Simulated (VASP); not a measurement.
# Si16Ge (a cell with a defect) in VASP: a series of runs

The runs below take Si16Ge (a cell with a defect) through single point, with PBE.

All numbers are computed with VASP 6.6.1; they aren't measurements. Logs are shortened: lines on timing, memory, paths and dates and some standing lists are left out, and cuts for length are marked.

## 1. The cell of the first run

The cell holds a defect, 17 atoms: a = 7.679 Å, b = 7.679 Å, c = 7.679 Å, α = 60.00°, β = 60.00°, γ = 60.00°.

## 2. Single point, PBE

Input file INCAR:

```
ALGO = Normal
EDIFF = 1E-6
ENCUT = 520
GGA = PE
ISIF = 2
ISMEAR = 0
LASPH = True
LCHARG = True
LELF = True
LREAL = Auto
LVHAR = True
LWAVE = False
NBANDS = 53
NELM = 60
PREC = Accurate
SIGMA = 0.02
```

Input file KPOINTS:

```
k-points
0
Gamma
  2 2 2
```

Input file POSCAR:

```
Si16Ge
1.0
    0.0000000000      5.4300000000      5.4300000000
    5.4300000000      0.0000000000      5.4300000000
    5.4300000000      5.4300000000      0.0000000000
Si Ge
16 1
Direct
   -0.0103152855      0.0292165746     -0.0087830571
    0.1296375691      0.1277075506      0.1288535912
    0.0065762431     -0.0075174954      0.4999034991
    0.1291198895      0.1269480663      0.6147230203
    0.0109535912      0.5075086556      0.0072228361
    0.1116213628      0.6644635359      0.1124038674
    0.0084014733      0.5081640884      0.4749631676
    0.1406962247      0.6217612339      0.6184113260
    0.5005860958     -0.0066953039      0.0054267956
    0.6136238490      0.1276199816      0.1289512891
    0.5009162063     -0.0076095764      0.4998836096
    0.6333232044      0.1004149171      0.6326176796
    0.4743987109      0.5073438306      0.0072162063
    0.6192246777      0.6219038674      0.1395200737
    0.5091760589      0.4726016575      0.5091294659
    0.6191316759      0.6217211786      0.6185163904
    0.8584935543      0.4232182320      0.8596935543
```

Potentials or basis: VASP PAW PBE potentials, release 64 (Si, Ge_d).

On the command line:

```sh
$ cat potpaw_PBE.64/Si/POTCAR potpaw_PBE.64/Ge_d/POTCAR > POTCAR
$ mpirun -np 1 vasp_std > vasp.out
```

OUTCAR:

```text
EDIFF = 1E-6
   ENCUT = 520
   GGA = PE
   ISIF = 2
   ISMEAR = 0
   LASPH = True
   LREAL = Auto
   NELM = 60
   PREC = Accurate

 ion  position               nearest neighbor table
   1  0.990  0.029  0.991-   6 2.29  10 2.36   2 2.36   4 2.37  17 2.47
   2  0.130  0.128  0.129-   9 2.33   3 2.33   1 2.36   5 2.38  17 2.94
   3  0.007  0.992  0.500-   8 2.33   2 2.33   4 2.33  12 2.34
   4  0.129  0.127  0.615-  11 2.33   3 2.33   1 2.37   7 2.39  17 2.95
   5  0.011  0.508  0.007-   6 2.29   2 2.38  17 2.43   8 2.44  14 2.46
   6  0.112  0.664  0.112-   7 2.29   1 2.29  13 2.29   5 2.29
   7  0.008  0.508  0.475-   6 2.29   4 2.39  17 2.43  16 2.44   8 2.44
   8  0.141  0.622  0.618-  15 2.32   3 2.33   5 2.44   7 2.44  17 2.63
   9  0.501  0.993  0.005-  10 2.33   2 2.33  14 2.33  12 2.34
  10  0.614  0.128  0.129-   9 2.33  11 2.33   1 2.36  13 2.38  17 2.94
  11  0.501  0.992  0.500-  16 2.33  10 2.33   4 2.33  12 2.34
  12  0.633  0.100  0.633-  15 2.33   9 2.34  11 2.34   3 2.34
  13  0.474  0.507  0.007-   6 2.29  10 2.38  17 2.43  16 2.44  14 2.46
  14  0.619  0.622  0.140-  15 2.32   9 2.33  13 2.46   5 2.46  17 2.62
  15  0.509  0.473  0.509-  16 2.32   8 2.32  14 2.32  12 2.33
  16  0.619  0.622  0.619-  15 2.32  11 2.33  13 2.44   7 2.44  17 2.63
  17  0.858  0.423  0.860-  13 2.43   5 2.43   7 2.43   1 2.47  14 2.62  16 2.63   8 2.63   2 2.94
                            10 2.94   4 2.95

  LATTYP: Found a face centered cubic cell.
 ALAT       =    10.8600000000

  Lattice vectors:

 A1 = (   0.0000000000,   5.4300000000,   5.4300000000)
 A2 = (   5.4300000000,   0.0000000000,   5.4300000000)
 A3 = (   5.4300000000,   5.4300000000,   0.0000000000)

Analysis of symmetry for initial positions (statically):
=====================================================================
 Subroutine PRICEL returns:
 Original cell was already a primitive cell.

 Routine SETGRP: Setting up the symmetry group for a
 face centered cubic supercell.

 Subroutine GETGRP returns: Found  1 space group operations
 (whereof  1 operations were pure point group operations)
 out of a pool of 48 trial point group operations.

The static configuration has the point symmetry C_1 .

Analysis of symmetry for dynamics (positions and initial velocities):
=====================================================================
 Subroutine PRICEL returns:
 Original cell was already a primitive cell.

[... 125 lines left out ...]
   NFREE  =      0    steps in history (QN), initial steepest desc. (CG)
   ISIF   =      2    stress and relaxation
   ISYM   =      2    0-nonsym 1-usesym 2-fastsym
   POTIM  = 0.5000    time-step for ionic-motion
   TEBEG  =    0.0;   TEEND  =   0.0 temperature during run
   PSTRESS=    0.0 pullay stress
   NELECT =      78.0000    total number of electrons
   NUPDOWN=      -1.0000    fix difference up-down
   EMIN   =  10.00;   EMAX   =-10.00  energy-range for DOS
   EFERMI =   0.00;   METHOD = LEGACY
   ISMEAR =     0;   SIGMA  =   0.02  broadening in eV -4-tet -1-fermi 0-gaus
   EFERMI_NEDOS =   21; number of points for ismear=-14 and -15
   IALGO  =     38    algorithm
   IMIX   =      4    mixing-type and parameters
     AMIX     =   0.40;   BMIX     =  1.00
     AMIX_MAG =   1.60;   BMIX_MAG =  1.00
  volume/ion in A,a.u.               =      18.84       127.11
  Fermi-wavevector in a.u.,A,eV,Ry     =   1.022421  1.932096 14.222785  1.045345
  Thomas-Fermi vector in A             =   2.156100
   LORBIT       =      0    0 simple, 1 ext, 2 COOP (PROOUT), +10 PAW based schemes
   GGA     = PE    functional components
   LHFCALC =     F    Hartree Fock is set to
   AEXX    =    0.0000 exact exchange contribution
   IVDW    =     0    specifies the selected vdW correction
   LEPSILON=     F    determine dielectric tensor
   LRPA    =     F    only Hartree local field effects (RPA)
 non-spin polarized calculation
 Gauss-broadening in eV      SIGMA  =   0.02
  energy-cutoff  :      520.00
  volume of cell :      320.21
 maximum number of plane-waves:      8646
 NGX is ok and might be reduce to    60

 number of electron      77.9999999 magnetization

 Free energy of the ion-electron system (eV)
  ---------------------------------------------------
  ext. energy  EPLUGINS =         0.00000000
  ---------------------------------------------------
  free energy    TOTEN  =       -86.57463243 eV

  energy without entropy =      -86.57190761  energy(sigma->0) =      -86.57327002

 E-fermi :   6.9417     XC(G=0):  -9.7570

 val. band max:        6.9315960898   @ k =   0.0000   0.0000   0.0000
 cond. band min:       6.9612278795   @ k =   0.5000   0.5000   0.0000
 fundamental gap:      0.0296317897
 Fermi energy:         6.9416851958

 k-point     1 :       0.0000    0.0000    0.0000
  band No.  band energies     occupation
      1     -18.2454      2.00000
      2     -18.2429      2.00000
      3     -18.2422      2.00000
      4     -18.2286      2.00000
      5     -18.2283      2.00000
      6      -6.4922      2.00000
[... 421 lines left out ...]
     50      10.3291      0.00000
     51      10.4295      0.00000
 [bands above 51 left out]

------------------------ aborting loop because EDIFF is reached ----------------------------------------

  FORCE on cell =-STRESS in cart. coord.  units (eV):
  Direction    XX          YY          ZZ          XY          YZ          ZX
  --------------------------------------------------------------------------------------
  -------------------------------------------------------------------------------------
  Total       12.4331130     12.9374924     12.9261960      0.3919514      0.1423034     -0.3951630
  in kB       62.2101114     64.7338157     64.6772928      1.9611614      0.7120268     -1.9772309
  external PRESSURE =      63.8737400 kB  Pullay stress =       0.0000000 kB

 VOLUME and BASIS-vectors are now :
 -----------------------------------------------------------------------------
  energy-cutoff  :      520.00
  volume of cell :      320.21
      direct lattice vectors                 reciprocal lattice vectors
     0.000000000  5.430000000  5.430000000    -0.092081031  0.092081031  0.092081031
     5.430000000  0.000000000  5.430000000     0.092081031 -0.092081031  0.092081031
     5.430000000  5.430000000  0.000000000     0.092081031  0.092081031 -0.092081031

 POSITION                                       TOTAL-FORCE (eV/Angst)
 -----------------------------------------------------------------------------------
      5.54095     10.75630      5.53263        -0.094114      0.102583     -0.099267
      1.39313      1.40361      1.39738        -0.005816     -0.027663     -0.006612
      8.10366      2.75019      5.42489         0.023877     -0.027099      0.034468
      4.02727      4.03907      1.39045         0.035423      0.008313     -0.012722
      2.79499      0.09870      2.81525        -0.031590     -0.099635     -0.011513
      4.21839      1.21646      4.21414        -0.064458      0.074114     -0.076536
[... 9 lines left out ...]
      6.73449      6.72043      6.73783         0.024813     -0.034751      0.031916
      6.96621      9.32976      6.95969        -0.173897      0.179471     -0.166498
 -----------------------------------------------------------------------------------
    total drift:                                0.002152      0.003105     -0.003659

  FREE ENERGIE OF THE ION-ELECTRON SYSTEM (eV)
  ---------------------------------------------------
  free  energy   TOTEN  =       -86.5746324266 eV

  energy  without entropy=      -86.5719076134  energy(sigma->0) =      -86.57327002
```

Run time: 2.6 min. Hardware: 1 thread of Intel Xeon 6975P-C (Granite Rapids), shared host; peak memory 0.5 GiB.

What came out:

```yaml
Free_energy: -86.5746 eV
Pressure: 6.4 GPa
Largest_force: 0.300 eV/Å
Band_gap_on_the_k_mesh: zero (bands 39 and 40 overlap by 0.23 eV)
```

Forces in eV/Å, atoms in the order of the input:
```
Si  -0.094  0.103 -0.099
Si  -0.006 -0.028 -0.007
Si   0.024 -0.027  0.034
Si   0.035  0.008 -0.013
Si  -0.032 -0.100 -0.012
Si  -0.064  0.074 -0.077
Si   0.107  0.024 -0.019
Si   0.031 -0.033  0.029
Si   0.032 -0.035  0.028
Si  -0.012  0.007  0.033
Si   0.028 -0.035  0.023
Si   0.039 -0.034  0.045
Si  -0.022  0.006  0.093
Si   0.035 -0.029  0.034
Si   0.048 -0.046  0.040
Si   0.025 -0.035  0.032
Ge  -0.174  0.179 -0.166
```

Stress tensor (GPa, compression positive):
```
 6.22  0.20 -0.20
 0.20  6.47  0.07
-0.20  0.07  6.47
```

Caveat: the k points lie up to 0.50 Å⁻¹ apart.

## 3. Single point, PBE

Input file INCAR:

```
SYSTEM = Si16Ge
PREC = Accurate
ENCUT = 520
EDIFF = 1E-7
ISMEAR = 0
SIGMA = 0.02
LREAL = Auto
LASPH = .True.
NELM = 100
ALGO = Normal
ISIF = 2
LWAVE = .False.
LCHARG = .False.
GGA = PE
NBANDS = 53
```

Input file KPOINTS:

```
Automatic mesh
0
Gamma
  2 2 2
  0 0 0
```

Input file POSCAR:

```
Si16Ge
1.0
    0.0000000000      5.4300000000      5.4300000000
    5.4300000000      0.0000000000      5.4300000000
    5.4300000000      5.4300000000      0.0000000000
Si Ge
16 1
Direct
   -0.0227120626      0.0684267956     -0.0231908840
    0.1316395028      0.1289417127      0.1314223757
    0.0079723757     -0.0131377532      0.5023169429
    0.1317865562      0.1289127072      0.6073274401
    0.0196801105      0.5033458564      0.0194591160
    0.1026722836      0.6928770718      0.1019188766
    0.0199325046      0.5032816759      0.4569083794
    0.1422064457      0.6152429098      0.6210815838
    0.5025453039     -0.0130801105      0.0077745856
    0.6078710866      0.1287316759      0.1314911602
    0.5026209945     -0.0131510129      0.5022930018
    0.6368370166      0.0893633517      0.6366556169
    0.4575590239      0.5029496317      0.0196614180
    0.6213905157      0.6152824125      0.1418291897
    0.5126616022      0.4620798343      0.5123501842
    0.6212902394      0.6152705341      0.6210047882
    0.8376002762      0.4872768877      0.8370835175
```

Potentials or basis: VASP PAW PBE potentials, release 64 (Si, Ge_d).

On the command line:

```sh
$ cat potpaw_PBE.64/Si/POTCAR potpaw_PBE.64/Ge_d/POTCAR > POTCAR
$ mpirun -np 1 vasp_std > vasp.out
```

Run time: 2.7 min. Hardware: 1 thread of Intel Xeon 6975P-C (Granite Rapids), shared host; peak memory 0.5 GiB.

The run converged. Its results:

* Free energy: -86.3737 eV
* Pressure: 5.7 GPa
* Largest force: 0.036 eV/Å
* Band gap on the k mesh: zero (bands 39 and 40 overlap by 0.14 eV)

Forces on the atoms (eV/Å):
```
Si   0.000  0.002  0.003
Si  -0.001  0.003 -0.001
Si  -0.003  0.001  0.002
Si  -0.002  0.001 -0.004
Si   0.001 -0.003  0.002
Si  -0.020  0.021 -0.021
Si   0.001 -0.007  0.004
Si   0.010 -0.008  0.004
Si   0.001 -0.001 -0.005
Si  -0.006  0.004 -0.004
Si   0.000  0.000 -0.004
Si  -0.004  0.004  0.000
Si   0.012 -0.015  0.000
Si   0.002 -0.005  0.010
Si   0.002 -0.003  0.004
Si   0.005 -0.003  0.008
Ge   0.001  0.008  0.002
```

Stress tensor (GPa, compression positive):
```
 5.69  0.72 -0.72
 0.72  5.72  0.73
-0.72  0.73  5.72
```

Levels at points of the mesh, in eV from the Fermi level:
| k point | band 35 | band 36 | band 37 | band 38 | band 39 | band 40 | band 41 | band 42 | band 43 | band 44 |
| --- | --- | --- | --- | --- | --- | --- | --- | --- | --- | --- |
| (0.00, 0.00, 0.00) | -1.48 | -1.10 | -0.65 | -0.64 | -0.63 | -0.14 | -0.13 | 0.17 | 0.17 | 0.68 |
| (0.50, 0.00, 0.00) | -1.49 | -1.46 | -1.40 | -1.00 | -0.21 | 0.14 | 0.71 | 0.81 | 0.98 | 1.24 |
| (0.00, 0.50, 0.00) | -1.39 | -1.39 | -1.28 | -1.28 | -0.30 | 0.36 | 0.36 | 1.12 | 1.14 | 1.14 |
| (0.00, 0.00, 0.50) | -1.49 | -1.46 | -1.40 | -1.01 | -0.21 | 0.14 | 0.71 | 0.81 | 0.98 | 1.24 |
| (0.50, 0.50, 0.50) | -1.49 | -1.46 | -1.40 | -1.01 | -0.21 | 0.14 | 0.71 | 0.81 | 0.98 | 1.24 |
| (0.50, 0.50, 0.00) | -2.07 | -1.90 | -1.79 | -1.01 | 0.01 | 0.38 | 1.20 | 1.36 | 1.62 | 1.83 |
| (0.00, 0.50, 0.50) | -2.07 | -1.90 | -1.79 | -1.01 | 0.01 | 0.38 | 1.20 | 1.36 | 1.62 | 1.83 |
| (0.50, 0.00, 0.50) | -2.07 | -1.90 | -1.79 | -1.01 | 0.01 | 0.38 | 1.20 | 1.36 | 1.62 | 1.84 |

Caveat: the k points lie up to 0.50 Å⁻¹ apart.

The gap in the log of VASP goes by the Fermi energy; the results here count the filled bands.